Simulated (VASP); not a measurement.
A run of VASP 6.6.1:

The input INCAR:

```
PREC     = Accurate       # precision mode
ENCUT    = 520            # plane-wave cutoff, eV
EDIFF    = 1E-7           # SCF threshold, eV
ISMEAR   = 0              # smearing method
SIGMA    = 0.02           # smearing width, eV
LREAL    = F              # projectors in reciprocal space
LASPH    = T              # aspherical terms in the spheres
NELM     = 60             # most SCF steps
ALGO     = Normal         # electronic algorithm
ISIF     = 2              # what is computed and relaxed
LWAVE    = F              # write WAVECAR
LCHARG   = F              # write CHGCAR
LDIPOL   = T            
IDIPOL   = 3            
DIPOL    = 0.5 0.5 0.500
GGA      = PE             # functional
IVDW     = 12             # dispersion correction
NBANDS   = 12             # bands
```

File KPOINTS:

```
Automatic mesh
0
Gamma
  9 9 1
```

POSCAR

```
P
1.0
    3.1360000000      0.0000000000      0.0000000000
   -1.5680000000      2.7158556663      0.0000000000
    0.0000000000      0.0000000000     28.0000000000
P
2
Direct
    0.3333333333      0.6666666667      0.5238214286
    0.6666666667      0.3333333333      0.4761785714
```

Potentials or basis: VASP PAW PBE potentials, release 64 (P).

Command:

```bash
$ cat potpaw_PBE.64/P/POTCAR > POTCAR
$ mpirun -np 1 vasp_std > vasp.out
```

Hardware: 1 thread of Intel(R) Xeon(R) Platinum 8375C CPU @ 2.90GHz (Ice Lake) (shared host).

Problem. Estimate the wall time of this run.

Solution. It took 45 s on 1 thread of Intel(R) Xeon(R) Platinum 8375C CPU @ 2.90GHz (Ice Lake), with other jobs on the host, peak memory 0.33 GiB. Counts: scf iterations 24, k points 12.
